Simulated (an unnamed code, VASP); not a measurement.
One calculation of Tl, two programs

INCAR

```
ALGO = Normal ; EDIFF = 1E-7
ENCUT = 520 ; ISIF = 2
ISMEAR = -1 ; LASPH = T
LCHARG = F ; LREAL = F
LWAVE = F ; NBANDS = 20
NELM = 80 ; PREC = Accurate
SIGMA = 0.1
```

KPOINTS

```
k-points
0
Gamma
  10 10 10
```

POSCAR

```
Tl
1.0
    0.0000000000      2.9666820710      2.9666820710
    2.9666820710      0.0000000000      2.9666820710
    2.9666820710      2.9666820710      0.0000000000
Tl
2
Direct
   -0.1250000000     -0.1250000000     -0.1250000000
    0.1250000000      0.1250000000      0.1250000000
```

Input for the unnamed code:

```yaml
crystal:
  lattice:
    - [0.0, 2.966682071, 2.966682071]
    - [2.966682071, 0.0, 2.966682071]
    - [2.966682071, 2.966682071, 0.0]
  atoms:
    - { symbol: Tl, position: [-0.125, -0.125, -0.125] }
    - { symbol: Tl, position: [0.125, 0.125, 0.125] }
kpoints:
  mp_grid: { grid: [10, 10, 10] }
scf:
  occupations: { method: fermi_dirac, width: 0.1 }
hamiltonian:
  xc: lda
  pseudopotentials: { kind: all_electron, lapw: { basis_error: 0.001 } }
output:
  forces: true
  stress: true
  eigenvalues: true
  populations: true
```

Change from the starting cell: volume scaled by 0.68, LAPW.

Alike in both runs: task single point; functional LDA; k mesh 10 × 10 × 10; occupations fermi-dirac, width 0.1 eV; no spin polarisation.

```csv
,VASP,unnamed code
version,VASP 6.6.1,unnamed code
potentials or method,"VASP PAW LDA potentials, release 64 (Tl_d), cutoff 520 eV","all-electron LAPW, scalar-relativistic"
```

VASP gave:

```
pressure (GPa) : 26.3
```

Q: What did the unnamed code give for the same quantities?

A: Pressure (GPa): 26.0.

LDA's correlation is that of Perdew and Zunger in VASP and of Perdew and Wang (1992) in the unnamed code. The unnamed code ran all-electron here, and VASP with PAW potentials.

Neither program's run includes spin-orbit coupling.

Run times:

|  | unnamed code | VASP |
| --- | --- | --- |
| wall time | 27 s | not given |
| run on | 1 thread | 1 core |
| processor | Arm Neoverse V2 | virtual AMD Turin |
| launch command | `dft run input.yaml --threads 1 --pin off --max-ram 2048MiB --backend cpu --events-out ev --progress --plain --runs-dir out` | `mpirun -np 1 vasp_std > vasp.out` |

Each run was timed once on a host shared with other jobs, which can slow it. A run may also have computed things that aren't shown. The unnamed code was a development build. These times show the scale of the cost.
